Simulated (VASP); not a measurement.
# CSO in VASP: single point with r2SCAN+D3(BJ)

Aim: the single point of CSO with r2SCAN+D3(BJ).

All numbers are computed with VASP 6.6.1; they aren't measurements. Logs are shortened: lines on timing, memory, paths and dates and some standing lists are left out, and cuts for length are marked.

### 1 The cell of the first run

The cell holds a disordered packing, 30 atoms: a = 10.257 Å, b = 10.257 Å, c = 10.257 Å, α = 90.00°, β = 90.00°, γ = 90.00°.

### 2 Single point, r2SCAN+D3(BJ)

File POSCAR:

```
CSO
1.0
   10.2566880000      0.0000000000      0.0000000000
    0.0000000000     10.2566880000      0.0000000000
    0.0000000000      0.0000000000     10.2566880000
O C S
10 10 10
Direct
    0.4823486880      0.3018810751      0.0295514497
    0.1212477166      0.0938412088      0.3365413865
    0.9721364245      0.5092969582      0.6119519283
    0.0384432090      0.7906840883      0.6833492449
    0.7623416058      0.9248989537      0.8141127038
    0.7530208582      0.2453911048      0.5084779804
    0.6384029620      0.5520885494      0.5479254122
    0.7738267948      0.9405375302      0.3071849314
    0.1355895782      0.3471393495     -0.1375102762
    0.2654853107      0.1105132573      0.9999036726
    0.4890760058      0.3194793485      0.1462265402
    0.1689141758     -0.0091452523      0.3291413369
    0.9216912906      0.5084487312      0.7151918826
    0.1270098106      0.7658612605      0.7476000050
    0.6635280317      0.9410347668      0.8729133615
    0.6832614973      0.2273833425      0.5920332177
    0.5894885367      0.6533298078      0.5394918906
    0.8066931547      0.8366833426      0.3260896695
    0.1579652223      0.3774122797     -0.0292199587
    0.1669739783      0.0621838161      0.9720389272
    0.5057773036      0.3371458701      0.2964504721
    0.2312052390     -0.1457098042      0.3212245512
    0.8605311968      0.5326865748      0.8540183732
    0.2430024195      0.7231184180      0.8324909561
    0.5293034165      0.9496242842      0.9390263212
    0.5946948957      0.2088393446      0.7123449597
    0.5201094154      0.7906158401      0.5478669138
    0.8581327618      0.7056566408      0.3741558679
    0.1641075560      0.4114778572      0.1192392710
    0.0258465501      0.0199284603      0.9298323201
```

File INCAR.step1:

```
PREC = Accurate
ENCUT = 1100
ISMEAR = -1
SIGMA = 0.02
LREAL = Auto
LASPH = True
NELM = 120
NBANDS = 101
GGA = PE
ALGO = Normal
EDIFF = 1E-5
LWAVE = True
LCHARG = False
GGA_COMPAT = False
```

File INCAR.step2:

```
PREC = Accurate
ENCUT = 1100
EDIFF = 1E-6
ISMEAR = -1
SIGMA = 0.02
LREAL = Auto
LASPH = True
NELM = 120
ALGO = Normal
ISIF = 2
LWAVE = False
LCHARG = False
METAGGA = R2SCAN
LMIXTAU = True
IVDW = 12
VDW_S6 = 1.0
VDW_S8 = 0.78981345
VDW_A1 = 0.49484001
VDW_A2 = 5.73083694
NBANDS = 101
ISTART = 1
GGA_COMPAT = False
```

File KPOINTS:

```
Automatic mesh
0
Gamma
  1 1 1
```

Potentials or basis: VASP PAW PBE potentials, release 64 (O_h, C_h, S).

The run is started by

```bash
cat potpaw_PBE.64/O_h/POTCAR potpaw_PBE.64/C_h/POTCAR potpaw_PBE.64/S/POTCAR > POTCAR
cp INCAR.step1 INCAR
mpirun -np 1 vasp_gam > vasp.out
cp INCAR.step2 INCAR
mpirun -np 1 vasp_gam > vasp.out
```

OUTCAR:

```text
PREC = Accurate
   ENCUT = 1100
   EDIFF = 1E-6
   ISMEAR = -1
   LREAL = Auto
   LASPH = True
   NELM = 120
   ISIF = 2
   METAGGA = R2SCAN
   IVDW = 12
   ISTART = 1
 IVDW          = 12

 ion  position               nearest neighbor table
   1  0.482  0.302  0.030-  11 1.21
   2  0.121  0.094  0.337-  12 1.17
   3  0.972  0.509  0.612-  13 1.18
   4  0.038  0.791  0.683-  14 1.15
   5  0.762  0.925  0.814-  15 1.19
   6  0.753  0.245  0.508-  16 1.13
   7  0.638  0.552  0.548-  17 1.16
   8  0.774  0.941  0.307-  18 1.13
   9  0.136  0.347  0.862-  19 1.18
  10  0.265  0.111  1.000-  20 1.16
  11  0.489  0.319  0.146-   1 1.21  21 1.56
  12  0.169  0.991  0.329-   2 1.17  22 1.54
  13  0.922  0.508  0.715-   3 1.18  23 1.58
  14  0.127  0.766  0.748-   4 1.15  24 1.54
  15  0.664  0.941  0.873-   5 1.19  25 1.54
  16  0.683  0.227  0.592-   6 1.13  26 1.54
  17  0.589  0.653  0.539-   7 1.16  27 1.58
  18  0.807  0.837  0.326-   8 1.13  28 1.53
  19  0.158  0.377  0.971-   9 1.18  29 1.56
  20  0.167  0.062  0.972-  10 1.16  30 1.57
  21  0.506  0.337  0.296-  11 1.56
  22  0.231  0.854  0.321-  12 1.54
  23  0.861  0.533  0.854-  13 1.58
  24  0.243  0.723  0.832-  14 1.54
  25  0.529  0.950  0.939-  15 1.54
  26  0.595  0.209  0.712-  16 1.54
  27  0.520  0.791  0.548-  17 1.58
  28  0.858  0.706  0.374-  18 1.53
  29  0.164  0.411  0.119-  19 1.56
  30  0.026  0.020  0.930-  20 1.57

  LATTYP: Found a simple cubic cell.
 ALAT       =    10.2566880000

  Lattice vectors:

 A1 = (  10.2566880000,   0.0000000000,   0.0000000000)
 A2 = (   0.0000000000,  10.2566880000,   0.0000000000)
 A3 = (   0.0000000000,   0.0000000000,  10.2566880000)

Analysis of symmetry for initial positions (statically):
=====================================================================
 Subroutine PRICEL returns:
 Original cell was already a primitive cell.

 Routine SETGRP: Setting up the symmetry group for a
 simple cubic supercell.

 Subroutine GETGRP returns: Found  1 space group operations
 (whereof  1 operations were pure point group operations)
 out of a pool of 48 trial point group operations.

The static configuration has the point symmetry C_1 .

Analysis of symmetry for dynamics (positions and initial velocities):
=====================================================================
 Subroutine PRICEL returns:
 Original cell was already a primitive cell.

 Routine SETGRP: Setting up the symmetry group for a
 simple cubic supercell.

 Subroutine GETGRP returns: Found  1 space group operations
 (whereof  1 operations were pure point group operations)
 out of a pool of 48 trial point group operations.

The dynamic configuration has the point symmetry C_1 .

 Subroutine INISYM returns: Found  1 space group operations
 (whereof  1 operations are pure point group operations),
 and found     1 'primitive' translations

----------------------------------------------------------------------------------------

                                     Primitive cell

  volume of cell :    1079.0000

  direct lattice vectors                    reciprocal lattice vectors
    10.256688000  0.000000000  0.000000000     0.097497360  0.000000000  0.000000000
     0.000000000 10.256688000  0.000000000     0.000000000  0.097497360  0.000000000
     0.000000000  0.000000000 10.256688000     0.000000000  0.000000000  0.097497360

  length of vectors
    10.256688000 10.256688000 10.256688000     0.097497360  0.097497360  0.097497360

  position of ions in fractional coordinates (direct lattice)
     0.482348688  0.301881075  0.029551450
     0.121247717  0.093841209  0.336541387
     0.972136425  0.509296958  0.611951928
     0.038443209  0.790684088  0.683349245
     0.762341606  0.924898954  0.814112704
     0.753020858  0.245391105  0.508477980
[... 22 lines left out ...]
     0.164107556  0.411477857  0.119239271
     0.025846550  0.019928460  0.929832320

  ion indices of the primitive-cell ions
   primitive index   ion index
                 1           1
                 2           2
                 3           3
                 4           4
                 5           5
                 6           6
[... 22 lines left out ...]
                29          29
                30          30

----------------------------------------------------------------------------------------

 KPOINTS: Automatic mesh

Automatic generation of k-mesh.
 Grid dimensions read from file:
 generate k-points for:    1    1    1

 Generating k-lattice:

  Cartesian coordinates                     Fractional coordinates (reciprocal lattice)
     0.097497360  0.000000000  0.000000000     1.000000000  0.000000000  0.000000000
     0.000000000  0.097497360  0.000000000     0.000000000  1.000000000  0.000000000
     0.000000000  0.000000000  0.097497360     0.000000000  0.000000000  1.000000000

  Length of vectors
     0.097497360  0.097497360  0.097497360

  Shift w.r.t. Gamma in fractional coordinates (k-lattice)
     0.000000000  0.000000000  0.000000000

 Subroutine IBZKPT returns following result:
 ===========================================

 Found      1 irreducible k-points:

 Following reciprocal coordinates:
            Coordinates               Weight
  0.000000  0.000000  0.000000      1.000000
   k-points           NKPTS =      1   k-points in BZ     NKDIM =      1   number of bands    NBANDS=    101
   number of dos      NEDOS =    301   number of ions     NIONS =     30
   total plane-waves  NPLWV = ******
   dimension x,y,z NGX =   112 NGY =  112 NGZ =  112
   dimension x,y,z NGXF=   224 NGYF=  224 NGZF=  224
   ions per type =              10  10  10
   NGX,Y,Z   is equivalent  to a cutoff of  18.15, 18.15, 18.15 a.u.
   NGXF,Y,Z  is equivalent  to a cutoff of  36.31, 36.31, 36.31 a.u.
 SYSTEM =  unknown system
   PREC   = accura    normal or accurate (medium, high low for compatibility)
   ISTART =      1    job   : 0-new  1-cont  2-samecut
   ICHARG =      0    charge: 1-file 2-atom 10-const
   ISPIN  =      1    spin polarized calculation?
   LNONCOLLINEAR =      F non collinear calculations
   LSORBIT =      F    spin-orbit coupling
   LASPH  =      T    aspherical Exc in radial PAW
   ENCUT  = 1100.0 eV  80.85 Ry    8.99 a.u.  27.74 27.74 27.74*2*pi/ulx,y,z
   NELM   =    120;   NELMIN=  2; NELMDL=  0     # of ELM steps
   EDIFF  = 0.1E-05   stopping-criterion for ELM
   LREAL  =      T    real-space projection
   EDIFFG = 0.1E-04   stopping-criterion for IOM
   NSW    =      0    number of steps for IOM
   IBRION =     -1    ionic relax: 0-MD 1-quasi-New 2-CG
   NFREE  =      0    steps in history (QN), initial steepest desc. (CG)
   ISIF   =      2    stress and relaxation
   ISYM   =      2    0-nonsym 1-usesym 2-fastsym
   POTIM  = 0.5000    time-step for ionic-motion
   TEBEG  =    0.0;   TEEND  =   0.0 temperature during run
   PSTRESS=    0.0 pullay stress
   NELECT =     160.0000    total number of electrons
   NUPDOWN=      -1.0000    fix difference up-down
   EMIN   =  10.00;   EMAX   =-10.00  energy-range for DOS
   EFERMI =   0.00;   METHOD = LEGACY
   ISMEAR =    -1;   SIGMA  =   0.02  broadening in eV -4-tet -1-fermi 0-gaus
   EFERMI_NEDOS =   21; number of points for ismear=-14 and -15
   IALGO  =     38    algorithm
   IMIX   =      4    mixing-type and parameters
     AMIX     =   0.40;   BMIX     =  1.00
     AMIX_MAG =   1.60;   BMIX_MAG =  1.00
  volume/ion in A,a.u.               =      35.97       242.72
  Fermi-wavevector in a.u.,A,eV,Ry     =   0.866512  1.637469 10.215829  0.750842
  Thomas-Fermi vector in A             =   1.984911
   LORBIT       =      0    0 simple, 1 ext, 2 COOP (PROOUT), +10 PAW based schemes
   METAGGA = R2SCAN    functional components
   LHFCALC =     F    Hartree Fock is set to
   AEXX    =    0.0000 exact exchange contribution
   IVDW    =    12    specifies the selected vdW correction
   LEPSILON=     F    determine dielectric tensor
   LRPA    =     F    only Hartree local field effects (RPA)
 non-spin polarized calculation
  energy-cutoff  :     1100.00
  volume of cell :     1079.00
 maximum number of plane-waves:     44600
 NGX is ok and might be reduce to   112
   NGX = 55   NGY = 55   NGZ = 55

 number of electron     160.0000002 magnetization

 Free energy of the ion-electron system (eV)
  ---------------------------------------------------
  ext. energy  EPLUGINS =         0.00000000
  ---------------------------------------------------
  free energy    TOTEN  =      -255.18827867 eV

  energy without entropy =     -255.18827867  energy(sigma->0) =     -255.18827867

 E-fermi :  -3.5943     XC(G=0):  -5.2900

 val. band max:       -4.1414066862   @ k =   0.0000   0.0000   0.0000
 cond. band min:       1.0579837787   @ k =   0.0000   0.0000   0.0000
 fundamental gap:      5.1993904650
 Fermi energy:        -3.5943402994

 k-point     1 :       0.0000    0.0000    0.0000
  band No.  band energies     occupation
      1     -27.0653      2.00000
      2     -27.0031      2.00000
      3     -26.9618      2.00000
      4     -26.8599      2.00000
      5     -26.8462      2.00000
      6     -26.5832      2.00000
[... 84 lines left out ...]
     91       1.5440      0.00000
     92       1.5824      0.00000
 [bands above 92 left out]

------------------------ aborting loop because EDIFF is reached ----------------------------------------

 Edisp (eV)   -0.93177

 E8    (eV) :    -0.2146

  FORCE on cell =-STRESS in cart. coord.  units (eV):
  Direction    XX          YY          ZZ          XY          YZ          ZX
  --------------------------------------------------------------------------------------
  -------------------------------------------------------------------------------------
  Total      -0.91778     2.56730   -11.06123    -1.28542    -4.71600     0.47767
  in kB      -1.36279     3.81212   -16.42451    -1.90869    -7.00266     0.70928
  external pressure =       -4.66 kB  Pullay stress =        0.00 kB

 VOLUME and BASIS-vectors are now :
 -----------------------------------------------------------------------------
  energy-cutoff  :     1100.00
  volume of cell :     1079.00
      direct lattice vectors                 reciprocal lattice vectors
    10.256688000  0.000000000  0.000000000     0.097497360  0.000000000  0.000000000
     0.000000000 10.256688000  0.000000000     0.000000000  0.097497360  0.000000000
     0.000000000  0.000000000 10.256688000     0.000000000  0.000000000  0.097497360

 POSITION                                       TOTAL-FORCE (eV/Angst)
 -----------------------------------------------------------------------------------
      4.94730      3.09630      0.30310         0.178708      0.823094      4.479174
      1.24360      0.96250      3.45180         0.365995     -0.730519     -0.116518
      9.97090      5.22370      6.27660        -1.011079     -0.586513      1.796401
      0.39430      8.10980      7.00890        -0.484968      0.420939     -0.424040
      7.81910      9.48640      8.35010        -2.184425      0.649854      1.588481
      7.72350      2.51690      5.21530         1.715817      0.337788     -2.372281
[... 22 lines left out ...]
      1.68320      4.22040      1.22300         0.261998      0.007727     -0.648464
      0.26510      0.20440      9.53700         0.943191     -0.076911      0.370173
 -----------------------------------------------------------------------------------
    total drift:                                0.005868     -0.018069      0.002468

  FREE ENERGIE OF THE ION-ELECTRON SYSTEM (eV)
  ---------------------------------------------------
  free  energy   TOTEN  =      -256.1200496059 eV

  energy  without entropy=     -256.1200496059  energy(sigma->0) =     -256.12004961
```

It took 42 min on 1 thread of Intel Xeon Platinum 8259CL at 2.50GHz (Skylake/Cascade Lake), shared host; peak memory 2.6 GiB.

Results:

```
Free energy                : -256.1200 eV
Pressure                   : -0.5 GPa
Largest force              : 4.558 eV/Å
Dispersion energy per atom : -0.031 eV
```

Forces in eV/Å, atoms in the order of the input:
```
O    0.179  0.823  4.479
O    0.366 -0.731 -0.117
O   -1.011 -0.587  1.796
O   -0.485  0.421 -0.424
O   -2.184  0.650  1.588
O    1.716  0.338 -2.372
O    0.012 -0.135 -0.366
O   -1.084  2.566 -1.104
O    0.901  0.561  1.448
O    0.045 -0.681  0.079
C    0.086 -0.806 -3.772
C   -0.602  1.194  0.144
C    0.641  1.109 -0.802
C   -0.143 -0.344 -0.093
C    2.531 -1.014 -1.978
C   -1.155 -0.139  1.976
C   -0.666  1.122  0.869
C    0.645 -0.876  0.978
C   -1.173 -0.440 -0.808
C   -1.059  0.664 -0.342
S   -0.192  0.000 -0.749
S    0.216 -0.437 -0.085
S    0.276 -0.539 -1.003
S    0.680 -0.113  0.456
S   -0.333  0.213  0.472
S   -0.545 -0.061  0.334
S    0.593 -1.067 -0.363
S    0.539 -1.622  0.037
S    0.262  0.008 -0.648
S    0.943 -0.077  0.370
```

Stress tensor (GPa, compression positive):
```
-0.14 -0.19  0.07
-0.19  0.38 -0.70
 0.07 -0.70 -1.64
```

Caveat: the k points lie up to 0.61 Å⁻¹ apart; the PAW data sets were made with another functional, which shifts forces and pressure a little.
